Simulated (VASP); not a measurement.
# KIr12 in VASP: relaxation of the atoms with PBEsol

Aim: the relaxation of the atoms of KIr12 with PBEsol.

Program: VASP 6.6.1. These are calculated values, not measurements. Logs are shortened: lines on timing, memory, paths and dates and some standing lists are left out, and cuts for length are marked.

## 1. The cell of the first run

The cell holds a slab with vacuum, 13 atoms: a = 5.431 Å, b = 5.431 Å, c = 15.434 Å, α = 90.00°, β = 90.00°, γ = 60.00°.

## 2. Relaxation of the atoms, PBEsol

INCAR

```
SYSTEM = KIr12
  PREC = Accurate
  ENCUT = 520
  EDIFF = 1E-6
  ISMEAR = 0
  SIGMA = 0.1
  LREAL = .FALSE.
  LASPH = .TRUE.
  NELM = 80
  ALGO = Normal
  ISIF = 2
  LWAVE = .FALSE.
  LCHARG = .FALSE.
  GGA = PS
  IBRION = 2
  NSW = 80
  EDIFFG = -0.03
  KPAR = 4
```

KPOINTS

```
regular mesh
0
G
  4 4 1
  0 0 0
```

POSCAR

```
KIr12
1.0
    5.4305800000      0.0000000000      0.0000000000
    2.7152900000      4.7030200000      0.0000000000
    0.0000000000      0.0000000000     15.4340500000
Ir K
12 1
Selective dynamics
Direct
    0.1666667000      0.1666667000      0.0647918000  F F F
    0.6666667000      0.1666667000      0.0647918000  F F F
    0.1666667000      0.6666667000      0.0647918000  F F F
    0.6666667000      0.6666667000      0.0647918000  F F F
   -0.1666667000      0.3333333000      0.2084369000  T T T
    0.3333333000      0.3333333000      0.2084369000  T T T
   -0.1666667000      0.8333333000      0.2084369000  T T T
    0.3333333000      0.8333333000      0.2084369000  T T T
    0.0000000000      0.0000000000      0.3520819000  T T T
    0.5000000000      0.0000000000      0.3520819000  T T T
    0.0000000000      0.5000000000      0.3520819000  T T T
    0.5000000000      0.5000000000      0.3520819000  T T T
    0.7662851000      0.2198116000      0.5671907000  T T T
```

Potentials or basis: VASP PAW PBE potentials, release 64 (Ir, K_sv).

Command:

```console
$ cat potpaw_PBE.64/Ir/POTCAR potpaw_PBE.64/K_sv/POTCAR > POTCAR
$ mpirun -np 4 vasp_std > vasp.out
```

OUTCAR:

```text
SYSTEM = KIr12
   PREC = Accurate
   ENCUT = 520
   EDIFF = 1E-6
   ISMEAR = 0
   LREAL = .FALSE.
   LASPH = .TRUE.
   NELM = 80
   ISIF = 2
   GGA = PS
   IBRION = 2
   NSW = 80
   EDIFFG = -0.03

 ion  position               nearest neighbor table
   1  0.167  0.167  0.065-   3 2.72   3 2.72   4 2.72   4 2.72   2 2.72   2 2.72   6 2.72   8 2.72
                             5 2.72
   2  0.667  0.167  0.065-   4 2.72   3 2.72   4 2.72   3 2.72   1 2.72   1 2.72   5 2.72   7 2.72
                             6 2.72
   3  0.167  0.667  0.065-   1 2.72   1 2.72   2 2.72   2 2.72   4 2.72   4 2.72   8 2.72   6 2.72
                             7 2.72
   4  0.667  0.667  0.065-   2 2.72   1 2.72   2 2.72   1 2.72   3 2.72   3 2.72   7 2.72   5 2.72
                             8 2.72
   5  0.833  0.333  0.208-   9 2.72  12 2.72  11 2.72   7 2.72   7 2.72   8 2.72   8 2.72   6 2.72
                             6 2.72   2 2.72   4 2.72   1 2.72
   6  0.333  0.333  0.208-  10 2.72  11 2.72  12 2.72   8 2.72   7 2.72   8 2.72   7 2.72   5 2.72
                             5 2.72   1 2.72   3 2.72   2 2.72
   7  0.833  0.833  0.208-  11 2.72  10 2.72   9 2.72   5 2.72   5 2.72   6 2.72   6 2.72   8 2.72
                             8 2.72   4 2.72   2 2.72   3 2.72
   8  0.333  0.833  0.208-  12 2.72   9 2.72  10 2.72   6 2.72   5 2.72   6 2.72   5 2.72   7 2.72
                             7 2.72   3 2.72   1 2.72   4 2.72
   9  0.000  0.000  0.352-   5 2.72   8 2.72   7 2.72  11 2.72  11 2.72  12 2.72  12 2.72  10 2.72
                            10 2.72  13 3.54
  10  0.500  0.000  0.352-   6 2.72   7 2.72   8 2.72  12 2.72  11 2.72  12 2.72  11 2.72   9 2.72
                             9 2.72
  11  0.000  0.500  0.352-   7 2.72   6 2.72   5 2.72   9 2.72   9 2.72  10 2.72  10 2.72  12 2.72
                            12 2.72
  12  0.500  0.500  0.352-   8 2.72   5 2.72   6 2.72  10 2.72   9 2.72  10 2.72   9 2.72  11 2.72
                            11 2.72
  13  0.766  0.220  0.567-   9 3.54

  LATTYP: Found a hexagonal cell.
 ALAT       =     5.4305797945
 C/A-ratio  =     2.8420630180

  Lattice vectors:

 A1 = (  -2.7152900000,  -4.7030200000,   0.0000000000)
 A2 = (   5.4305800000,   0.0000000000,   0.0000000000)
 A3 = (   0.0000000000,   0.0000000000,  15.4340500000)

Analysis of symmetry for initial positions (statically):
=====================================================================
 Subroutine PRICEL returns:
 Original cell was already a primitive cell.

 Routine SETGRP: Setting up the symmetry group for a
 hexagonal supercell.

 Subroutine GETGRP returns: Found  1 space group operations
 (whereof  1 operations were pure point group operations)
 out of a pool of 24 trial point group operations.

The static configuration has the point symmetry C_1 .

Analysis of symmetry for dynamics (positions and initial velocities):
=====================================================================
 Subroutine PRICEL returns:
 Original cell was already a primitive cell.

 Routine SETGRP: Setting up the symmetry group for a
 hexagonal supercell.

 Subroutine GETGRP returns: Found  1 space group operations
 (whereof  1 operations were pure point group operations)
 out of a pool of 24 trial point group operations.

The dynamic configuration has the point symmetry C_1 .

Analysis of constrained symmetry for selective dynamics:
=====================================================================
 Subroutine PRICEL returns:
 Original cell was already a primitive cell.

 Routine SETGRP: Setting up the symmetry group for a
 hexagonal supercell.

 Subroutine GETGRP returns: Found  1 space group operations
 (whereof  1 operations were pure point group operations)
 out of a pool of 24 trial point group operations.

The constrained configuration has the point symmetry C_1 .

 Subroutine INISYM returns: Found  1 space group operations
 (whereof  1 operations are pure point group operations),
 and found     1 'primitive' translations

----------------------------------------------------------------------------------------

                                     Primitive cell

  volume of cell :     394.1876

  direct lattice vectors                    reciprocal lattice vectors
     5.430580000  0.000000000  0.000000000     0.184142394 -0.106314666  0.000000000
     2.715290000  4.703020000  0.000000000     0.000000000  0.212629332  0.000000000
     0.000000000  0.000000000 15.434050000     0.000000000  0.000000000  0.064791808

  length of vectors
[... 37 lines left out ...]
Automatic generation of k-mesh.
 Grid dimensions read from file:
 generate k-points for:    4    4    1

 Generating k-lattice:

  Cartesian coordinates                     Fractional coordinates (reciprocal lattice)
     0.046035598 -0.026578666  0.000000000     0.250000000  0.000000000  0.000000000
     0.000000000  0.053157333  0.000000000     0.000000000  0.250000000  0.000000000
     0.000000000  0.000000000  0.064791808     0.000000000  0.000000000  1.000000000

  Length of vectors
     0.053157331  0.053157333  0.064791808

  Shift w.r.t. Gamma in fractional coordinates (k-lattice)
     0.000000000  0.000000000  0.000000000

 Subroutine IBZKPT returns following result:
 ===========================================

 Found     10 irreducible k-points:

 Following reciprocal coordinates:
            Coordinates               Weight
  0.000000  0.000000  0.000000      1.000000
  0.250000  0.000000  0.000000      2.000000
  0.250000  0.250000  0.000000      2.000000
  0.000000  0.250000  0.000000      2.000000
  0.500000  0.000000  0.000000      1.000000
  0.500000  0.500000  0.000000      1.000000
  0.000000  0.500000  0.000000      1.000000
  0.500000  0.250000  0.000000      2.000000
  0.250000  0.500000  0.000000      2.000000
 -0.250000  0.250000  0.000000      2.000000
   k-points           NKPTS =     10   k-points in BZ     NKDIM =     10   number of bands    NBANDS=     70
   number of dos      NEDOS =    301   number of ions     NIONS =     13
   total plane-waves  NPLWV = 192000
   dimension x,y,z NGX =    40 NGY =   40 NGZ =  120
   dimension x,y,z NGXF=    80 NGYF=   80 NGZF=  240
   ions per type =              12   1
   NGX,Y,Z   is equivalent  to a cutoff of  12.25, 12.25, 12.93 a.u.
   NGXF,Y,Z  is equivalent  to a cutoff of  24.49, 24.49, 25.85 a.u.
 SYSTEM =  KIr12
   PREC   = accura    normal or accurate (medium, high low for compatibility)
   ISTART =      0    job   : 0-new  1-cont  2-samecut
   ICHARG =      2    charge: 1-file 2-atom 10-const
   ISPIN  =      1    spin polarized calculation?
   LNONCOLLINEAR =      F non collinear calculations
   LSORBIT =      F    spin-orbit coupling
   LASPH  =      T    aspherical Exc in radial PAW
   ENCUT  =  520.0 eV  38.22 Ry    6.18 a.u.  10.10 10.10 28.70*2*pi/ulx,y,z
   NELM   =     80;   NELMIN=  2; NELMDL= -5     # of ELM steps
   EDIFF  = 0.1E-05   stopping-criterion for ELM
   LREAL  =      F    real-space projection
   EDIFFG = -.3E-01   stopping-criterion for IOM
   NSW    =     80    number of steps for IOM
   IBRION =      2    ionic relax: 0-MD 1-quasi-New 2-CG
   NFREE  =      1    steps in history (QN), initial steepest desc. (CG)
   ISIF   =      2    stress and relaxation
   ISYM   =      2    0-nonsym 1-usesym 2-fastsym
   POTIM  = 0.5000    time-step for ionic-motion
   TEBEG  =    0.0;   TEEND  =   0.0 temperature during run
   PSTRESS=    0.0 pullay stress
   NELECT =     117.0000    total number of electrons
   NUPDOWN=      -1.0000    fix difference up-down
   EMIN   =  10.00;   EMAX   =-10.00  energy-range for DOS
   EFERMI =   0.00;   METHOD = LEGACY
   ISMEAR =     0;   SIGMA  =   0.10  broadening in eV -4-tet -1-fermi 0-gaus
   EFERMI_NEDOS =   21; number of points for ismear=-14 and -15
   IALGO  =     38    algorithm
   IMIX   =      4    mixing-type and parameters
     AMIX     =   0.40;   BMIX     =  1.00
     AMIX_MAG =   1.60;   BMIX_MAG =  1.00
  volume/ion in A,a.u.               =      30.32       204.62
  Fermi-wavevector in a.u.,A,eV,Ry     =   1.092033  2.063643 16.225441  1.192536
  Thomas-Fermi vector in A             =   2.228290
   LORBIT       =      0    0 simple, 1 ext, 2 COOP (PROOUT), +10 PAW based schemes
   GGA     = PS    functional components
   LHFCALC =     F    Hartree Fock is set to
   AEXX    =    0.0000 exact exchange contribution
   IVDW    =     0    specifies the selected vdW correction
   LEPSILON=     F    determine dielectric tensor
   LRPA    =     F    only Hartree local field effects (RPA)
 conjugate gradient relaxation of ions
 non-spin polarized calculation
 Gauss-broadening in eV      SIGMA  =   0.10
  energy-cutoff  :      520.00
  volume of cell :      394.19
 maximum number of plane-waves:     10640
   NGX = 21   NGY = 21   NGZ = 57

--------------------------------------- Ionic step        1  -------------------------------------------

 number of electron     117.0000004 magnetization

 Free energy of the ion-electron system (eV)
  ---------------------------------------------------
  ext. energy  EPLUGINS =         0.00000000
  ---------------------------------------------------
  free energy    TOTEN  =      -111.58243306 eV

  energy without entropy =     -111.48705741  energy(sigma->0) =     -111.53474523

------------------------ aborting loop because EDIFF is reached ----------------------------------------

  FORCE on cell =-STRESS in cart. coord.  units (eV):
  Direction    XX          YY          ZZ          XY          YZ          ZX
  --------------------------------------------------------------------------------------
  -------------------------------------------------------------------------------------
  Total      -19.5968490    -19.5634516    -15.1894021     -0.0329304      0.0190652      0.0020961
  in kB      -79.6514863    -79.5157422    -61.7373973     -0.1338459      0.0774905      0.0085195
  external PRESSURE =     -73.6348753 kB  Pullay stress =       0.0000000 kB
[... 122 lines left out ...]
  FREE ENERGIE OF THE ION-ELECTRON SYSTEM (eV)
  ---------------------------------------------------
  free  energy   TOTEN  =      -111.7144972068 eV

  energy  without entropy=     -111.6080915583  energy(sigma->0) =     -111.66129438

[... ionic steps 4 to 16 ...]

--------------------------------------- Ionic step       17  -------------------------------------------

 number of electron     117.0000004 magnetization

------------------------ aborting loop because EDIFF is reached ----------------------------------------
[... 89 lines left out ...]
--------------------------------------- Ionic step       19  -------------------------------------------

 number of electron     117.0000004 magnetization

 Free energy of the ion-electron system (eV)
  ---------------------------------------------------
  ext. energy  EPLUGINS =         0.00000000
  ---------------------------------------------------
  free energy    TOTEN  =      -111.98659871 eV

  energy without entropy =     -111.88373647  energy(sigma->0) =     -111.93516759

 E-fermi :   2.9064     XC(G=0):  -7.9193

 val. band max:        2.8882344628   @ k =   0.0000   0.2500   0.0000
 cond. band min:       2.9070139145   @ k =   0.2500   0.2500   0.0000
 fundamental gap:      0.0187794517
 Fermi energy:         2.9063876225

 k-point     1 :       0.0000    0.0000    0.0000
  band No.  band energies     occupation
      1     -28.5803      2.00000
      2     -12.1654      2.00000
      3     -12.1498      2.00000
      4     -12.1363      2.00000
      5      -7.4656      2.00000
      6      -5.4269      2.00000
[... 759 lines left out ...]
  FREE ENERGIE OF THE ION-ELECTRON SYSTEM (eV)
  ---------------------------------------------------
  free  energy   TOTEN  =      -111.9865987095 eV

  energy  without entropy=     -111.8837364739  energy(sigma->0) =     -111.93516759

 reached required accuracy - stopping structural energy minimisation
```

Run time: 33 min. Hardware: 4 MPI ranks of Intel Xeon Platinum 8559C (Emerald Rapids), shared host; peak memory 0.62 GiB.

Results:

| Item | Value |
| --- | --- |
| Free energy | -111.9866 eV |
| Energy gained by relaxing | 31.1 meV/atom |
| Ionic steps | 19 |
| Band gap on the k mesh | zero (an odd number of electrons rules out a gap without spin polarisation) |

Step by step:
| step | energy change (eV) | largest force on free atoms (eV/Å) | pressure (GPa) |
| --- | --- | --- | --- |
| 1 | 0.0000 | 0.8762 | -7.36 |
| 2 | -0.0620 | 0.8580 | -6.88 |
| 3 | -0.1321 | 0.7950 | -5.54 |
| 4 | -0.1678 | 0.7721 | -5.40 |
| 5 | -0.2581 | 0.6856 | -4.93 |
| 6 | -0.3538 | 0.4431 | -3.86 |
| 7 | -0.3579 | 0.3576 | -3.53 |
| 8 | -0.3749 | 0.2643 | -3.57 |
| 9 | -0.3939 | 0.1916 | -3.62 |
| 10 | -0.3942 | 0.1899 | -3.62 |
| 11 | -0.3993 | 0.1011 | -3.82 |
| 12 | -0.3997 | 0.1066 | -3.90 |
| 13 | -0.4023 | 0.0731 | -4.06 |
| 14 | -0.4026 | 0.0754 | -4.13 |
| 15 | -0.4032 | 0.0656 | -4.20 |
| 16 | -0.4033 | 0.0595 | -4.24 |
| 17 | -0.4038 | 0.0401 | -4.30 |
| 18 | -0.4039 | 0.0384 | -4.34 |
| 19 | -0.4042 | 0.0185 | -4.34 |

Final structure:
```
CELL_PARAMETERS angstrom
5.43058 0.00000 0.00000
2.71529 4.70302 0.00000
0.00000 0.00000 15.43405
ATOMIC_POSITIONS crystal
Ir 0.16667 0.16667 0.06479
Ir 0.66667 0.16667 0.06479
Ir 0.16667 0.66667 0.06479
Ir 0.66667 0.66667 0.06479
Ir 0.83357 0.33332 0.20584
Ir 0.33350 0.33270 0.20575
Ir 0.83306 0.83297 0.20549
Ir 0.33424 0.83342 0.20331
Ir 0.00450 0.99599 0.34419
Ir 0.50017 0.99928 0.34614
Ir 0.00051 0.49996 0.34661
Ir 0.49746 0.50307 0.34482
K 0.76310 0.22433 0.52817
```

Caveat: there is no dipole correction, which matters where the two faces differ; the PAW data sets were made with another functional, which shifts forces and pressure a little; spin-orbit coupling is left out, which moves the levels of the heavy elements.
